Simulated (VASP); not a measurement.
# In5O8 (a cell with a defect) in VASP: single point with PBE0

Aim: the single point of In5O8 (a cell with a defect) with PBE0.

Everything below comes from runs of VASP 6.6.1. Logs are shortened: lines on timing, memory, paths and dates and some standing lists are left out, and cuts for length are marked.

## Step 1: The cell of the first run

The cell holds a defect, 39 atoms: a = 8.911 Å, b = 8.911 Å, c = 8.911 Å, α = 109.47°, β = 109.47°, γ = 109.47°.

## Step 2: Single point, PBE0

Contents of POSCAR:

```
In5O8
1.0
   -5.1445951700      5.1445951700      5.1445951700
    5.1445951700     -5.1445951700      5.1445951700
    5.1445951700      5.1445951700     -5.1445951700
In O
15 24
Direct
    0.4977555300      0.5030519100      0.5049331800
    0.7129572200      0.4645167000      0.2489570700
   -0.0036320700      0.5007594000     -0.0048697600
    0.0030332700      0.0017811300      0.5027744700
    0.7509675900      0.2883342800      0.5368293400
    0.2487569400      0.7125132700      0.4678723700
    0.7843332900      0.0358930600      0.7489596600
    0.2149162700      0.9664639900      0.2489729400
    0.5344435900      0.7519868300      0.2834852000
    0.7420396400      0.7814208100      0.0300531500
    0.4955188900     -0.0066272800     -0.0070199700
    0.2489013700      0.2146654800      0.9610759100
    0.4610623600      0.2576151700      0.7171944900
    0.9659183500      0.2514841400      0.2144434700
    0.0378067100      0.7444022500      0.7807351200
    0.5397741900      0.7762592800      0.5439565000
    0.7676784700      0.5463658500      0.5308892200
    0.5128755700      0.2373512100      0.9670395200
    0.7767889400      0.7296155400      0.2709033100
    0.2286920000      0.4557516000      0.4343023500
    0.2734300100      0.0114523800      0.0467192900
    0.4541426600      0.4639684300      0.2236765600
    0.9604669500      0.7377794500      1.0008101500
    0.7376992700      0.2310027000      0.2742529800
    0.9560926500      0.5064005900      0.2269964500
    0.2344028600      0.9602008800      0.4971419100
    0.0424375600      0.2727045900      0.0012961100
    0.0204103700      0.4924765700      0.7642540000
    0.7297024600      0.9963449100      0.9539842600
    0.2710463900      0.7325658900      0.2256859100
    0.9843452000      0.9483115900      0.7285134400
    0.7171632100      0.2563215500      0.7693697500
    0.2600277600      0.8013548900      0.7241103600
    0.2256125200      0.2566916300      0.7336555700
    0.5188398600      0.7949453400      0.0636492800
    0.0043185100      0.0459004400      0.2722456700
    0.7687939900      0.0416481900      0.4965969700
    0.5746343000      0.5364481400      0.7738097600
    0.4621313700      0.2272439100      0.4511996400
```

Contents of INCAR.step1:

```
SYSTEM = In5O8
ALGO = Normal
EDIFF = 1E-5
ENCUT = 520
GGA = PE
GGA_COMPAT = .FALSE.
ISIF = 2
ISMEAR = -1
LASPH = .TRUE.
LCHARG = .FALSE.
LREAL = Auto
LWAVE = .TRUE.
NBANDS = 194
NELECT = 342.0
NELM = 120
PREC = Accurate
SIGMA = 0.01
```

Contents of INCAR.step2:

```
SYSTEM = In5O8
AEXX = 0.25
ALGO = Normal
EDIFF = 1E-6
ENCUT = 520
GGA = PE
GGA_COMPAT = .FALSE.
ISIF = 2
ISMEAR = -1
ISTART = 1
LASPH = .TRUE.
LCHARG = .FALSE.
LHFCALC = .TRUE.
LREAL = Auto
LWAVE = .FALSE.
NBANDS = 194
NELECT = 342.0
NELM = 120
PREC = Accurate
PRECFOCK = Fast
SIGMA = 0.01
```

Contents of KPOINTS:

```
k-points
0
G
  1 1 1
  0 0 0
```

Potentials or basis: VASP PAW PBE potentials, release 64 (In_d, O).

On the command line:

```sh
cat potpaw_PBE.64/In_d/POTCAR potpaw_PBE.64/O/POTCAR > POTCAR
cp INCAR.step1 INCAR
mpirun -np 1 vasp_gam > vasp.out
cp INCAR.step2 INCAR
mpirun -np 1 vasp_gam > vasp.out
```

OUTCAR:

```text
SYSTEM = In5O8
   AEXX = 0.25
   EDIFF = 1E-6
   ENCUT = 520
   GGA = PE
   ISIF = 2
   ISMEAR = -1
   ISTART = 1
   LASPH = .TRUE.
   LHFCALC = .TRUE.
   LREAL = Auto
   NELECT = 342.0
   NELM = 120
   PREC = Accurate
   PRECFOCK = Fast

 ion  position               nearest neighbor table
   1  0.498  0.503  0.505-  20 2.11  38 2.14  16 2.22  17 2.22  39 2.23  22 2.29  13 3.34   6 3.35
                             5 3.41   9 3.43   2 3.44  10 3.83  14 3.88   7 3.89   8 3.91  15 3.94
   2  0.713  0.465  0.249-  25 2.16  19 2.16  18 2.19  17 2.19  24 2.24  22 2.24   5 3.41  12 3.41
                             9 3.42  14 3.42  11 3.44   1 3.44  13 3.90  15 3.90   3 3.92   4 3.92
   3  0.996  0.501  0.995-  28 2.12  25 2.20  27 2.22  30 2.22  23 2.23  32 2.26   5 3.34  15 3.35
                             7 3.39   8 3.40  14 3.42   6 3.45  10 3.90  13 3.90   2 3.92   9 3.92
   4  0.003  0.002  0.503-  34 2.12  19 2.20  37 2.22  36 2.22  26 2.23  31 2.26  12 3.34  13 3.35
                             7 3.39   8 3.40   9 3.42  10 3.45   6 3.90  15 3.90   2 3.92  14 3.92
   5  0.751  0.288  0.537-  28 2.14  24 2.17  37 2.18  39 2.23  17 2.27  32 2.28   3 3.34  15 3.35
                             2 3.41   7 3.41   1 3.41  13 3.45   8 3.93   9 3.93   4 3.93  14 3.94
   6  0.249  0.713  0.468-  33 2.11  20 2.14  26 2.19  16 2.26  25 2.29  30 2.29   1 3.35  14 3.38
                             9 3.45   3 3.45   8 3.47  11 3.83  15 3.84   4 3.90   2 3.92   7 3.92
   7  0.784  0.036  0.749-  16 2.15  29 2.15  32 2.21  31 2.21  27 2.23  37 2.23   3 3.39   4 3.39
                            12 3.41   5 3.41   9 3.41  14 3.41  11 3.89   1 3.89  10 3.92   6 3.92
   8  0.215  0.966  0.249-  39 2.16  21 2.16  26 2.18  23 2.18  36 2.26  30 2.26   4 3.40   3 3.40
                            13 3.44  15 3.44   6 3.47  10 3.47   1 3.91  11 3.91   9 3.91  14 3.91
   9  0.534  0.752  0.283-  35 2.09  30 2.16  22 2.23  16 2.24  37 2.26  19 2.27  10 3.38   7 3.41
[... 23 lines left out ...]
  26  0.234  0.960  0.497-   8 2.18   6 2.19   4 2.23  13 2.30
  27  0.042  0.273  0.001-  12 2.18   3 2.22   7 2.23  14 2.26
  28  0.020  0.492  0.764-   3 2.12   5 2.14  15 2.15
  29  0.730  0.996  0.954-   7 2.15  11 2.22  14 2.24  10 2.26
  30  0.271  0.733  0.226-   9 2.16   3 2.22   8 2.26   6 2.29
  31  0.984  0.948  0.729-  15 2.18   7 2.21   4 2.26  12 2.28
  32  0.717  0.256  0.769-  13 2.18   7 2.21   3 2.26   5 2.28
  33  0.260  0.801  0.724-   6 2.11  11 2.14  15 2.14
  34  0.226  0.257  0.734-   4 2.12  12 2.14  13 2.15
  35  0.519  0.795  0.064-   9 2.09  11 2.11  10 2.14
  36  0.004  0.046  0.272-  14 2.16   4 2.22   8 2.26  10 2.29
  37  0.769  0.042  0.497-   5 2.18   4 2.22   7 2.23   9 2.26
  38  0.575  0.536  0.774-  10 2.11   1 2.14  13 2.14
  39  0.462  0.227  0.451-   8 2.16   1 2.23   5 2.23  13 2.30

  LATTYP: Found a body centered cubic cell.
 ALAT       =    10.2891903400

  Lattice vectors:

 A1 = (  -5.1445951700,   5.1445951700,   5.1445951700)
 A2 = (   5.1445951700,  -5.1445951700,   5.1445951700)
 A3 = (   5.1445951700,   5.1445951700,  -5.1445951700)

Analysis of symmetry for initial positions (statically):
=====================================================================
 Subroutine PRICEL returns:
 Original cell was already a primitive cell.

 Routine SETGRP: Setting up the symmetry group for a
 body centered cubic supercell.

 Subroutine GETGRP returns: Found  1 space group operations
 (whereof  1 operations were pure point group operations)
 out of a pool of 48 trial point group operations.

The static configuration has the point symmetry C_1 .

Analysis of symmetry for dynamics (positions and initial velocities):
=====================================================================
 Subroutine PRICEL returns:
 Original cell was already a primitive cell.

 Routine SETGRP: Setting up the symmetry group for a
 body centered cubic supercell.

 Subroutine GETGRP returns: Found  1 space group operations
 (whereof  1 operations were pure point group operations)
 out of a pool of 48 trial point group operations.

The dynamic configuration has the point symmetry C_1 .

 Subroutine INISYM returns: Found  1 space group operations
 (whereof  1 operations are pure point group operations),
 and found     1 'primitive' translations

----------------------------------------------------------------------------------------

                                     Primitive cell

  volume of cell :     544.6451

  direct lattice vectors                    reciprocal lattice vectors
    -5.144595170  5.144595170  5.144595170     0.000000000  0.097189377  0.097189377
[... 94 lines left out ...]
 Grid dimensions read from file:
 generate k-points for:    1    1    1

 Generating k-lattice:

  Cartesian coordinates                     Fractional coordinates (reciprocal lattice)
     0.000000000  0.097189377  0.097189377     1.000000000  0.000000000  0.000000000
     0.097189377  0.000000000  0.097189377     0.000000000  1.000000000  0.000000000
     0.097189377  0.097189377  0.000000000     0.000000000  0.000000000  1.000000000

  Length of vectors
     0.137446535  0.137446535  0.137446535

  Shift w.r.t. Gamma in fractional coordinates (k-lattice)
     0.000000000  0.000000000  0.000000000

 Subroutine IBZKPT returns following result:
 ===========================================

 Found      1 irreducible k-points:

 Following reciprocal coordinates:
            Coordinates               Weight
  0.000000  0.000000  0.000000      1.000000
   k-points           NKPTS =      1   k-points in BZ     NKDIM =      1   number of bands    NBANDS=    194
   number of dos      NEDOS =    301   number of ions     NIONS =     39
   total plane-waves  NPLWV = 343000
   dimension x,y,z NGX =    70 NGY =   70 NGZ =   70
   dimension x,y,z NGXF=   140 NGYF=  140 NGZF=  140
   ions per type =              15  24
   NGX,Y,Z   is equivalent  to a cutoff of  13.06, 13.06, 13.06 a.u.
   NGXF,Y,Z  is equivalent  to a cutoff of  26.12, 26.12, 26.12 a.u.
 SYSTEM =  In5O8
   PREC   = accura    normal or accurate (medium, high low for compatibility)
   ISTART =      1    job   : 0-new  1-cont  2-samecut
   ICHARG =      0    charge: 1-file 2-atom 10-const
   ISPIN  =      1    spin polarized calculation?
   LNONCOLLINEAR =      F non collinear calculations
   LSORBIT =      F    spin-orbit coupling
   LASPH  =      T    aspherical Exc in radial PAW
   ENCUT  =  520.0 eV  38.22 Ry    6.18 a.u.  16.57 16.57 16.57*2*pi/ulx,y,z
   NELM   =    120;   NELMIN=  2; NELMDL=  0     # of ELM steps
   EDIFF  = 0.1E-05   stopping-criterion for ELM
   LREAL  =      T    real-space projection
   EDIFFG = 0.1E-04   stopping-criterion for IOM
   NSW    =      0    number of steps for IOM
   IBRION =     -1    ionic relax: 0-MD 1-quasi-New 2-CG
   NFREE  =      0    steps in history (QN), initial steepest desc. (CG)
   ISIF   =      2    stress and relaxation
   ISYM   =      3    0-nonsym 1-usesym 2-fastsym
   POTIM  = 0.5000    time-step for ionic-motion
   TEBEG  =    0.0;   TEEND  =   0.0 temperature during run
   PSTRESS=    0.0 pullay stress
   NELECT =     342.0000    total number of electrons
   NUPDOWN=      -1.0000    fix difference up-down
   EMIN   =  10.00;   EMAX   =-10.00  energy-range for DOS
   EFERMI =   0.00;   METHOD = LEGACY
   ISMEAR =    -1;   SIGMA  =   0.01  broadening in eV -4-tet -1-fermi 0-gaus
   EFERMI_NEDOS =   21; number of points for ismear=-14 and -15
   IALGO  =     38    algorithm
   IMIX   =      1    mixing-type and parameters
     AMIX     =   0.40;   BMIX     =  1.00
     AMIX_MAG =   1.60;   BMIX_MAG =  1.00
  volume/ion in A,a.u.               =      13.97        94.24
  Fermi-wavevector in a.u.,A,eV,Ry     =   1.401885  2.649178 26.739272  1.965281
  Thomas-Fermi vector in A             =   2.524702
   LORBIT       =      0    0 simple, 1 ext, 2 COOP (PROOUT), +10 PAW based schemes
   GGA     = PE    functional components
   LHFCALC =     T    Hartree Fock is set to
   PRECFOCK=fast      Normal, Fast or Accurate (Low or Medium for compatibility)
   ENCUT4O =  -1.0   cutoff for four orbital integrals eV
   NKREDX  =     1    reduce k-point grid by
   NKREDY  =     1    reduce k-point grid by
   NKREDZ  =     1    reduce k-point grid by
   AEXX    =    0.2500 exact exchange contribution
   HFSCREEN=    0.0000 screening length (either q_TF or 0.3 A-1)
   HFSCREENC=   0.0000 screening length for correlation (either q_TF or 0.3 A-1)
   ENCUTFOCK=  -1.0 apply spherical cutoff to Coloumb kernel
   IVDW    =     0    specifies the selected vdW correction
   LEPSILON=     F    determine dielectric tensor
   LRPA    =     F    only Hartree local field effects (RPA)
 non-spin polarized calculation
  energy-cutoff  :      520.00
  volume of cell :      544.65
 maximum number of plane-waves:      7314
 NGX is ok and might be reduce to    70
  NGX = 36; NGY = 36; NGZ = 36

 number of electron     341.9999987 magnetization

 Free energy of the ion-electron system (eV)
  ---------------------------------------------------
  ext. energy  EPLUGINS =         0.00000000
  ---------------------------------------------------
  free energy    TOTEN  =      -275.43295120 eV

  energy without entropy =     -275.43295120  energy(sigma->0) =     -275.43295120

 E-fermi :   3.4974     XC(G=0):  -8.3008

 val. band max:        3.1675956220   @ k =   0.0000   0.0000   0.0000
 cond. band min:       6.3280294496   @ k =   0.0000   0.0000   0.0000
 fundamental gap:      3.1604338276
 Fermi energy:         3.4974056751

 k-point     1 :       0.0000    0.0000    0.0000
  band No.  band energies     occupation
      1     -16.2590      2.00000
      2     -15.7340      2.00000
      3     -15.6837      2.00000
      4     -15.6744      2.00000
      5     -15.6586      2.00000
      6     -15.6456      2.00000
[... 175 lines left out ...]
    182      10.9995      0.00000
    183      11.0751      0.00000
 [bands above 183 left out]

------------------------ aborting loop because EDIFF is reached ----------------------------------------

  FORCE on cell =-STRESS in cart. coord.  units (eV):
  Direction    XX          YY          ZZ          XY          YZ          ZX
  --------------------------------------------------------------------------------------
  -------------------------------------------------------------------------------------
  Total       10.5003944     10.4213401     11.0853795      0.2851124      0.0033913     -0.0031135
  in kB       30.8889102     30.6563570     32.6097552      0.8387125      0.0099760     -0.0091590
  external PRESSURE =      31.3850075 kB  Pullay stress =       0.0000000 kB

 VOLUME and BASIS-vectors are now :
 -----------------------------------------------------------------------------
  energy-cutoff  :      520.00
  volume of cell :      544.65
      direct lattice vectors                 reciprocal lattice vectors
    -5.144595170  5.144595170  5.144595170     0.000000000  0.097189377  0.097189377
     5.144595170 -5.144595170  5.144595170     0.097189377  0.000000000  0.097189377
     5.144595170  5.144595170 -5.144595170     0.097189377  0.097189377  0.000000000

 POSITION                                       TOTAL-FORCE (eV/Angst)
 -----------------------------------------------------------------------------------
      2.62492      2.57043      2.55107         0.070095     -0.012228     -0.077512
      0.00266      2.55891      4.77684        -0.002031     -0.000644     -0.020198
      2.56984      7.66925      2.58257        -0.076286     -0.004948      0.095941
      2.58013      2.59301     -2.56180         0.074544      0.024672      0.094379
      0.38171      5.14183      2.58502         0.047430      0.107298      0.097917
      4.79285      0.02118      2.53833        -0.017496      0.071656     -0.057521
[... 31 lines left out ...]
      3.78449      4.17739      1.73513        -0.072931      0.047879      0.040685
      1.11284      3.52964      1.22532         0.001777      0.068015     -0.022707
 -----------------------------------------------------------------------------------
    total drift:                               -0.006876      0.028902     -0.021462

  FREE ENERGIE OF THE ION-ELECTRON SYSTEM (eV)
  ---------------------------------------------------
  free  energy   TOTEN  =      -275.4329512026 eV

  energy  without entropy=     -275.4329512026  energy(sigma->0) =     -275.43295120
```

It took 38 min on 1 thread of AMD EPYC 7R13, shared host; peak memory 0.75 GiB.

Results:

* Free energy: -275.4330 eV
* Largest force: 0.535 eV/Å

Forces in eV/Å, atoms in the order of the input:
```
In   0.070 -0.012 -0.078
In  -0.002 -0.001 -0.020
In  -0.076 -0.005  0.096
In   0.075  0.025  0.094
In   0.047  0.107  0.098
In  -0.017  0.072 -0.058
In  -0.008 -0.001  0.046
In  -0.003 -0.009 -0.077
In  -0.031 -0.051  0.030
In   0.025 -0.067 -0.051
In  -0.069  0.006 -0.078
In  -0.047 -0.112  0.091
In   0.099 -0.071 -0.015
In   0.038  0.048  0.025
In  -0.104  0.082 -0.011
O   -0.071 -0.051  0.078
O   -0.099 -0.039 -0.064
O    0.098  0.037 -0.068
O    0.072 -0.015 -0.041
O   -0.151 -0.235  0.231
O    0.000 -0.074 -0.022
O   -0.036  0.072  0.076
O    0.063  0.108  0.068
O    0.035 -0.075  0.078
O   -0.068  0.018 -0.038
O   -0.061 -0.113  0.067
O   -0.044 -0.060 -0.102
O    0.317 -0.313 -0.295
O    0.073  0.051  0.080
O    0.079  0.045 -0.064
O    0.077  0.003  0.051
O   -0.075  0.000  0.049
O    0.072 -0.049  0.038
O   -0.320  0.312 -0.294
O    0.152  0.230  0.231
O   -0.077 -0.043 -0.067
O    0.040  0.065 -0.104
O   -0.073  0.048  0.041
O    0.002  0.068 -0.023
```

Levels at points of the mesh, in eV from the Fermi level:
| k point | band 168 | band 169 | band 170 | band 171 | band 172 | band 173 | band 174 | band 175 |
| --- | --- | --- | --- | --- | --- | --- | --- | --- |
| (0.00, 0.00, 0.00) | -0.59 | -0.53 | -0.45 | -0.33 | 2.83 | 7.09 | 7.16 | 7.17 |

Caveat: the k points lie up to 0.86 Å⁻¹ apart, too coarse for converged energies, forces and pressures; the cell carries a net charge on a neutralising background, which shifts energy and pressure; the cell is charged against a uniform background, so pressure and absolute levels hang on convention; the PAW data sets were made with another functional, which shifts forces and pressure a little; spin-orbit coupling is left out, which moves the levels of the heavy elements.
